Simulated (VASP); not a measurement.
BN: single point with PBE

Crystal: BN.

```xyz
4
Lattice="2.5400 0.0000 0.0000 -1.2700 2.1997 0.0000 0.0000 0.0000 6.7959" Properties=species:S:1:pos:R:3 pbc="T T T"
B     0.0000    1.4665    1.6990
B     1.2700    0.7332    5.0970
N     0.0000    1.4665    5.0970
N     1.2700    0.7332    1.6990
```

This cell differs from its parent crystal: z stretched by +3 %, then relaxed in part.

```
Program                : VASP 6.6.1
Task                   : single point
Functional             : PBE
Potentials or basis    : VASP PAW PBE potentials, release 64 (B, N)
Cutoff                 : 600 eV
k mesh                 : 13 × 13 × 5
Occupations            : fermi-dirac, width 0.02 eV
Spin                   : no spin polarisation
Dipole correction      : no
Further INCAR settings : ALGO = Normal; EDIFF = 1e-06; NBANDS = 16
```

| Quantity | Value |
| --- | --- |
| Pressure | -6.6 GPa |
| Band gap on the k mesh | 4.25 eV (least direct gap 4.58 eV) |

Stress tensor (GPa, compression positive):
```
-10.91   0.00   0.00
  0.00 -10.91   0.00
  0.00   0.00   1.92
```

Levels at points of the mesh, in eV from the valence-band top:
```csv
k point,band 5,band 6,band 7,band 8,band 9,band 10,band 11,band 12
"(0.00, 0.00, 0.00)",-1.42,-1.42,-1.39,-1.39,5.08,9.87,11.16,11.16
```

Wall time 27 s on 1 thread of Intel Xeon 8481C, with other jobs on the host, peak memory 0.17 GiB.

Caveat: the cell differs from its parent crystal (z stretched by +3 %, then relaxed in part); the stress differs along the axes, from -11 to 2 GPa; this functional lacks dispersion, which binds layers or chains, so the pressure and a relaxed spacing across them are unreliable. A k mesh can miss the band edges.
